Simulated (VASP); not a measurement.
# InSb2 (P1) in VASP: single point with PBE

Aim: the single point of InSb2 with PBE.

Everything below comes from runs of VASP 6.6.1. Logs are shortened: lines on timing, memory, paths and dates and some standing lists are left out, and cuts for length are marked.

### 1 The cell of the first run

The typed cell holds 6 atoms: a = 3.397 Å, b = 5.542 Å, c = 9.120 Å, α = 89.46°, β = 89.95°, γ = 90.00°.

### 2 Single point, PBE

File INCAR:

```
PREC = Accurate ; ENCUT = 520
EDIFF = 1E-7 ; ISMEAR = 0
SIGMA = 0.2 ; LREAL = False
LASPH = True ; NELM = 100
ALGO = Normal ; ISIF = 2
LWAVE = False ; LCHARG = False
GGA = PE ; NBANDS = 32
```

File KPOINTS:

```
Automatic mesh
0
Gamma
  6 4 2
```

File POSCAR:

```
InSb2
1.0
    0.0003823186      0.0016335672      3.3965108521
    5.5421527797      0.0251374101     -0.0002943392
    0.0442973006      9.1202403143      0.0028089781
In Sb
2 4
Direct
    0.0020053984      0.0003244718     -0.0189462703
    0.0025846031      0.5005916437      0.5189405850
    0.4995499279      0.4994981488      0.1879368789
    0.4999705631     -0.0000369678      0.6503593409
    0.4972708701     -0.0001242895      0.3121065927
    0.4986186373      0.4997469929      0.8496028728
```

Potentials or basis: VASP PAW PBE potentials, release 64 (In_d, Sb).

The run is started by

```bash
cat potpaw_PBE.64/In_d/POTCAR potpaw_PBE.64/Sb/POTCAR > POTCAR
mpirun -np 1 vasp_std > vasp.out
```

OUTCAR:

```text
PREC = Accurate
   ENCUT = 520
   EDIFF = 1E-7
   ISMEAR = 0
   LREAL = False
   LASPH = True
   NELM = 100
   ISIF = 2
   GGA = PE

 ion  position               nearest neighbor table
   1  0.002  0.000  0.981-   6 3.45   4 3.46   5 3.46   6 3.46   4 3.47   6 3.47   5 3.47   6 3.48
                             3 3.75   3 3.75   3 3.76   3 3.77
   2  0.003  0.501  0.519-   4 3.45   6 3.46   3 3.46   4 3.46   6 3.47   4 3.47   3 3.47   4 3.47
                             5 3.73   5 3.75   5 3.77   5 3.78
   3  0.500  0.499  0.188-   5 2.98   5 3.01   6 3.09   2 3.46   2 3.47   1 3.75   1 3.75   1 3.76
                             1 3.77
   4  0.500  1.000  0.650-   5 3.09   6 3.30   6 3.33   2 3.45   1 3.46   2 3.46   1 3.47   2 3.47
                             2 3.47
   5  0.497  1.000  0.312-   3 2.98   3 3.01   4 3.09   1 3.46   1 3.47   2 3.73   2 3.75   2 3.77
                             2 3.78
   6  0.499  0.500  0.850-   3 3.09   4 3.30   4 3.33   1 3.45   2 3.46   1 3.46   2 3.47   1 3.47
                             1 3.48

  LATTYP: Found a triclinic cell.
 ALAT       =     9.1203483229
 B/A-ratio  =     0.6076752333
 C/A-ratio  =     0.3724102574
 COS(alpha) =     0.0000616338
 COS(beta)  =     0.0007894856
 COS(gamma) =     0.0093924841

  Lattice vectors:

 A1 = (  -0.0442973006,  -9.1202403143,  -0.0028089781)
 A2 = (  -5.5421527797,  -0.0251374101,   0.0002943392)
 A3 = (  -0.0003823186,  -0.0016335672,  -3.3965108521)

Analysis of symmetry for initial positions (statically):
=====================================================================
 Subroutine PRICEL returns:
 Original cell was already a primitive cell.

 Routine SETGRP: Setting up the symmetry group for a
 triclinic supercell.

 Subroutine GETGRP returns: Found  1 space group operations
 (whereof  1 operations were pure point group operations)
 out of a pool of  2 trial point group operations.

The static configuration has the point symmetry C_1 .

Analysis of symmetry for dynamics (positions and initial velocities):
=====================================================================
 Subroutine PRICEL returns:
 Original cell was already a primitive cell.

 Routine SETGRP: Setting up the symmetry group for a
 triclinic supercell.

 Subroutine GETGRP returns: Found  1 space group operations
 (whereof  1 operations were pure point group operations)
 out of a pool of  2 trial point group operations.

The dynamic configuration has the point symmetry C_1 .

 Subroutine INISYM returns: Found  1 space group operations
 (whereof  1 operations are pure point group operations),
 and found     1 'primitive' translations

----------------------------------------------------------------------------------------

                                     Primitive cell

  volume of cell :     171.6754

  direct lattice vectors                    reciprocal lattice vectors
     0.000382319  0.001633567  3.396510852     0.000016048 -0.000090757  0.294419828
     5.542152780  0.025137410 -0.000294339     0.180439274 -0.000876393 -0.000019889
     0.044297301  9.120240314  0.002808978    -0.000497334  0.109648665 -0.000052680

  length of vectors
     3.396511266  5.542209795  9.120348323     0.294419843  0.180441403  0.109649806

  position of ions in fractional coordinates (direct lattice)
     0.002005398  0.000324472  0.981053730
     0.002584603  0.500591644  0.518940585
     0.499549928  0.499498149  0.187936879
     0.499970563  0.999963032  0.650359341
     0.497270870  0.999875710  0.312106593
     0.498618637  0.499746993  0.849602873

  ion indices of the primitive-cell ions
   primitive index   ion index
                 1           1
                 2           2
                 3           3
                 4           4
                 5           5
                 6           6

----------------------------------------------------------------------------------------

 KPOINTS: Automatic mesh

Automatic generation of k-mesh.
 Grid dimensions read from file:
 generate k-points for:    6    4    2

 Generating k-lattice:

  Cartesian coordinates                     Fractional coordinates (reciprocal lattice)
     0.000002675 -0.000015126  0.049069971     0.166666667  0.000000000  0.000000000
     0.045109819 -0.000219098 -0.000004972    -0.000000000  0.250000000  0.000000000
    -0.000248667  0.054824333 -0.000026340    -0.000000000 -0.000000000  0.500000000

  Length of vectors
     0.049069974  0.045110351  0.054824903

  Shift w.r.t. Gamma in fractional coordinates (k-lattice)
     0.000000000  0.000000000  0.000000000

 Subroutine IBZKPT returns following result:
 ===========================================

 Found     28 irreducible k-points:

 Following reciprocal coordinates:
            Coordinates               Weight
  0.000000  0.000000  0.000000      1.000000
  0.166667  0.000000  0.000000      2.000000
  0.333333 -0.000000  0.000000      2.000000
  0.500000  0.000000  0.000000      1.000000
  0.000000  0.250000 -0.000000      2.000000
  0.166667  0.250000  0.000000      2.000000
[... 16 lines left out ...]
 -0.333333  0.250000  0.500000      2.000000
 -0.166667  0.250000  0.500000      2.000000
 [... further k-points ...]
   k-points           NKPTS =     28   k-points in BZ     NKDIM =     28   number of bands    NBANDS=     32
   number of dos      NEDOS =    301   number of ions     NIONS =      6
   total plane-waves  NPLWV =  82320
   dimension x,y,z NGX =    28 NGY =   42 NGZ =   70
   dimension x,y,z NGXF=    56 NGYF=   84 NGZF=  140
   ions per type =               2   4
   NGX,Y,Z   is equivalent  to a cutoff of  13.70, 12.60, 12.76 a.u.
   NGXF,Y,Z  is equivalent  to a cutoff of  27.41, 25.20, 25.52 a.u.
 SYSTEM =  unknown system
   PREC   = accura    normal or accurate (medium, high low for compatibility)
   ISTART =      0    job   : 0-new  1-cont  2-samecut
   ICHARG =      2    charge: 1-file 2-atom 10-const
   ISPIN  =      1    spin polarized calculation?
   LNONCOLLINEAR =      F non collinear calculations
   LSORBIT =      F    spin-orbit coupling
   LASPH  =      T    aspherical Exc in radial PAW
   ENCUT  =  520.0 eV  38.22 Ry    6.18 a.u.   6.32 10.30 16.96*2*pi/ulx,y,z
   NELM   =    100;   NELMIN=  2; NELMDL= -5     # of ELM steps
   EDIFF  = 0.1E-06   stopping-criterion for ELM
   LREAL  =      F    real-space projection
   EDIFFG = 0.1E-05   stopping-criterion for IOM
   NSW    =      0    number of steps for IOM
   IBRION =     -1    ionic relax: 0-MD 1-quasi-New 2-CG
   NFREE  =      0    steps in history (QN), initial steepest desc. (CG)
   ISIF   =      2    stress and relaxation
   ISYM   =      2    0-nonsym 1-usesym 2-fastsym
   POTIM  = 0.5000    time-step for ionic-motion
   TEBEG  =    0.0;   TEEND  =   0.0 temperature during run
   PSTRESS=    0.0 pullay stress
   NELECT =      46.0000    total number of electrons
   NUPDOWN=      -1.0000    fix difference up-down
   EMIN   =  10.00;   EMAX   =-10.00  energy-range for DOS
   EFERMI =   0.00;   METHOD = LEGACY
   ISMEAR =     0;   SIGMA  =   0.20  broadening in eV -4-tet -1-fermi 0-gaus
   EFERMI_NEDOS =   21; number of points for ismear=-14 and -15
   IALGO  =     38    algorithm
   IMIX   =      4    mixing-type and parameters
     AMIX     =   0.40;   BMIX     =  1.00
     AMIX_MAG =   1.60;   BMIX_MAG =  1.00
  volume/ion in A,a.u.               =      28.61       193.09
  Fermi-wavevector in a.u.,A,eV,Ry     =   1.055419  1.994452 15.155643  1.113908
  Thomas-Fermi vector in A             =   2.190616
   LORBIT       =      0    0 simple, 1 ext, 2 COOP (PROOUT), +10 PAW based schemes
   GGA     = PE    functional components
   LHFCALC =     F    Hartree Fock is set to
   AEXX    =    0.0000 exact exchange contribution
   IVDW    =     0    specifies the selected vdW correction
   LEPSILON=     F    determine dielectric tensor
   LRPA    =     F    only Hartree local field effects (RPA)
 non-spin polarized calculation
 Gauss-broadening in eV      SIGMA  =   0.20
  energy-cutoff  :      520.00
  volume of cell :      171.68
 maximum number of plane-waves:      4649
 NGX is ok and might be reduce to    28
   NGX = 13   NGY = 21   NGZ = 33

 number of electron      46.0000004 magnetization

 Free energy of the ion-electron system (eV)
  ---------------------------------------------------
  ext. energy  EPLUGINS =         0.00000000
  ---------------------------------------------------
  free energy    TOTEN  =       -21.11860235 eV

  energy without entropy =      -21.06345332  energy(sigma->0) =      -21.09102783

 E-fermi :   7.3303     XC(G=0):  -9.8869

 val. band max:        7.2679273409   @ k =   0.0000   0.2500  -0.0000
 cond. band min:       7.3419583588   @ k =   0.1667   0.5000   0.5000
 fundamental gap:      0.0740310179
 Fermi energy:         7.3303374025

 k-point     1 :       0.0000    0.0000    0.0000
  band No.  band energies     occupation
      1      -7.3282      2.00000
      2      -7.3254      2.00000
      3      -7.2088      2.00000
      4      -7.1954      2.00000
      5      -7.1905      2.00000
      6      -7.1794      2.00000
[... 24 lines left out ...]
     31      12.7571      0.00000
     32      13.9348      0.00000

 k-point     2 :       0.1667    0.0000    0.0000
  band No.  band energies     occupation
      1      -7.2627      2.00000
      2      -7.2596      2.00000
      3      -7.2002      2.00000
      4      -7.1900      2.00000
      5      -7.1857      2.00000
      6      -7.1759      2.00000
[... 24 lines left out ...]
     31      12.6330      0.00000
     32      13.1876      0.00000
[... 733 lines left out ...]
     31      10.6191      0.00000
     32      11.2940      0.00000

 k-point    24 :      -0.1667    0.2500    0.5000
  band No.  band energies     occupation
      1      -7.2607      2.00000
      2      -7.2597      2.00000
      3      -7.1978      2.00000
      4      -7.1907      2.00000
      5      -7.1822      2.00000
      6      -7.1804      2.00000
[... 24 lines left out ...]
     31      11.8824      0.00000
     32      12.1069      0.00000

 [... further k-points ...]
[... 5 lines left out ...]
  --------------------------------------------------------------------------------------
  -------------------------------------------------------------------------------------
  Total        0.0041112     -0.0530268     -0.1382937     -0.0986793     -0.0019368      0.0004144
  in kB        0.0383682     -0.4948773     -1.2906390     -0.9209344     -0.0180749      0.0038674
  external PRESSURE =      -0.5823827 kB  Pullay stress =       0.0000000 kB

 VOLUME and BASIS-vectors are now :
 -----------------------------------------------------------------------------
  energy-cutoff  :      520.00
  volume of cell :      171.68
      direct lattice vectors                 reciprocal lattice vectors
     0.000382319  0.001633567  3.396510852     0.000016048 -0.000090757  0.294419828
     5.542152780  0.025137410 -0.000294339     0.180439274 -0.000876393 -0.000019889
     0.044297301  9.120240314  0.002808978    -0.000497334  0.109648665 -0.000052680

 POSITION                                       TOTAL-FORCE (eV/Angst)
 -----------------------------------------------------------------------------------
      0.04526      8.94746      0.00957        -0.004180     -0.002856     -0.003705
      2.79734      4.74545      0.01009        -0.005705      0.003112     -0.004375
      2.77681      1.72740      1.69711         0.020296     -0.023828      0.003479
      5.57095      5.95739      1.69969         0.005666     -0.017023      0.000617
      5.55548      2.87243      1.68957        -0.016853      0.022298      0.001318
      2.80750      7.76196      1.69580         0.000775      0.018297      0.002666
 -----------------------------------------------------------------------------------
    total drift:                               -0.000238     -0.000027      0.000566

  FREE ENERGIE OF THE ION-ELECTRON SYSTEM (eV)
  ---------------------------------------------------
  free  energy   TOTEN  =       -21.1186023482 eV

  energy  without entropy=      -21.0634533153  energy(sigma->0) =      -21.09102783
```

Wall time 77 s (1 thread of Intel Xeon 6975P-C (Granite Rapids), shared host); peak memory 0.34 GiB.

Results:

```yaml
Free_energy: -21.1186 eV
Pressure: -0.1 GPa
Largest_force: 0.031 eV/Å
Band_gap_on_the_k_mesh: zero (bands 23 and 24 overlap by 3.66 eV)
```

Forces in eV/Å, atoms in the order of the input:
```
In  -0.004 -0.003 -0.004
In  -0.006  0.003 -0.004
Sb   0.020 -0.024  0.003
Sb   0.006 -0.017  0.001
Sb  -0.017  0.022  0.001
Sb   0.001  0.018  0.003
```

Stress tensor (GPa, compression positive):
```
 0.00 -0.09  0.00
-0.09 -0.05  0.00
 0.00  0.00 -0.13
```

Levels at points of the mesh, in eV from the Fermi level:
```
           k point  band 21  band 22  band 23  band 24  band 25  band 26
(0.00, 0.00, 0.00)    -2.10     0.41     0.72     1.35     2.48     2.55
(0.50, 0.00, 0.00)    -2.10    -2.01    -1.40    -0.38     0.12     0.77
(0.00, 0.50, 0.00)     0.32     0.34     1.89     1.90     2.37     2.38
(0.50, 0.50, 0.00)    -2.86    -2.83    -0.30    -0.23     0.58     0.64
(0.00, 0.00, 0.50)    -1.10     0.64     0.83     1.44     1.68     1.87
(0.50, 0.00, 0.50)    -1.99    -1.88    -1.75    -1.50    -0.18    -0.13
(0.00, 0.50, 0.50)     0.65     0.66     1.96     2.05     2.46     2.50
(0.50, 0.50, 0.50)    -2.48    -2.45    -1.79    -1.70     1.08     1.12
```

Caveat: spin-orbit coupling is left out, which moves the levels of the heavy elements.
